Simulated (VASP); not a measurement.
Write the native input for VASP 6.6.1 that does the following.

| Property | Result |
| --- | --- |
| Task | single point |
| Functional | PBE |
| Potentials or basis | VASP PAW PBE potentials, release 64 (Cs_sv, Pb_d, Br) |
| Cutoff | 520 eV |
| k mesh | 4 × 4 × 4 |
| Occupations | gaussian, width 0.02 eV |
| Spin | no spin polarisation |
| Dipole correction | no |
| Further INCAR settings | LREAL = Auto; ALGO = Normal; EDIFF = 1e-06; NBANDS = 86 |

The structure of CsPb2Br5 lies in POSCAR:

```
CsPb2Br5
1.0
   -4.3037502380      4.3037502380      8.0343503141
    4.3037502380     -4.3037502380      8.0343503141
    4.3037502380      4.3037502380     -8.0343503141
Cs Pb Br
2 4 10
Direct
    0.7500000000      0.7500000000      0.0000000000
    0.2500000000      0.2500000000      0.0000000000
    0.6694555016      0.8305444984      0.5000000000
    0.3305444984      0.1694555016      0.5000000000
    0.8305444984      0.3305444984      0.1610889968
    0.1694555016      0.6694555016      0.8389110032
    0.5000000000      0.5000000000      0.0000000000
    0.0000000000      0.0000000000      0.0000000000
    0.7231377814      0.5297986715      0.5000000000
    0.2768622186      0.4702013285      0.5000000000
    0.0297986715      0.2231377814      0.5000000000
    0.9702013285      0.7768622186      0.5000000000
    0.5297986715      0.0297986715      0.8066608901
    0.4702013285      0.9702013285      0.1933391099
    0.2231377814      0.7231377814      0.1933391099
    0.7768622186      0.2768622186      0.8066608901
```

These files were run (other wordings do the same):

INCAR

```
SYSTEM = CsPb2Br5
PREC = Accurate
ENCUT = 520
EDIFF = 1E-6
ISMEAR = 0
SIGMA = 0.02
LREAL = Auto
LASPH = .True.
NELM = 80
ALGO = Normal
ISIF = 2
LWAVE = .False.
LCHARG = .False.
GGA = PE
NBANDS = 86
KPAR = 4
```

KPOINTS

```
Automatic mesh
0
Gamma
  4 4 4
  0 0 0
```

Potentials or basis: VASP PAW PBE potentials, release 64 (Cs_sv, Pb_d, Br).

Command:

```sh
$ cat potpaw_PBE.64/Cs_sv/POTCAR potpaw_PBE.64/Pb_d/POTCAR potpaw_PBE.64/Br/POTCAR > POTCAR
$ mpirun -np 4 vasp_std > vasp.out
```

Results of the run:

```
Pressure               : 0.0 GPa
Largest force          : 0.006 eV/Å
Band gap on the k mesh : 3.07 eV (least direct gap 3.17 eV)
```

Caveat: spin-orbit coupling is left out, which moves the levels of the heavy elements.

It took 7.8 min on 4 MPI ranks on Intel(R) Xeon(R) 6975P-C (Granite Rapids), with other jobs on the host, peak memory 1.2 GiB a rank.
